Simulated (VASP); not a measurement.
A run of VASP 6.6.1 is set up as follows.

Contents of INCAR:

```
  PREC = Accurate
  ENCUT = 520
  EDIFF = 1E-6
  ISMEAR = 0
  SIGMA = 0.15
  LREAL = F
  LASPH = T
  NELM = 60
  ALGO = Fast
  ISIF = 2
  LWAVE = F
  LCHARG = F
  GGA = CA
  NBANDS = 14
```

Contents of KPOINTS:

```
Automatic mesh
0
Gamma
  15 15 8
```

File POSCAR:

```
Na
1.0
    3.6691389303      0.0000000000      0.0000000000
   -1.8345694652      3.1775675237      0.0000000000
    0.0000000000      0.0000000000      5.8981745703
Na
2
Direct
    0.1400154968      0.6666666667      0.2500000000
    0.8599845032      0.3333333333      0.7500000000
```

Potentials or basis: VASP PAW LDA potentials, release 64 (Na_pv).

Command:

```sh
$ cat potpaw_LDA.64/Na_pv/POTCAR > POTCAR
$ mpirun -np 1 vasp_std > vasp.out
```

Task: Predict the pressure.

Result: -0.1 GPa.

Task: Predict the largest force.

Result: 0.167 eV/Å.

Forces on the atoms (eV/Å):
```
Na   0.059  0.157  0.000
Na  -0.059 -0.157  0.000
```

Caveat: the cell differs from its parent crystal (atoms displaced along a vibrational mode, the cell strained).

The LDA single point behind this (2 atoms in its input) took 2.5 min (wall time) on one MPI rank of Intel Xeon 6975P-C (Granite Rapids). The host was shared with other jobs.
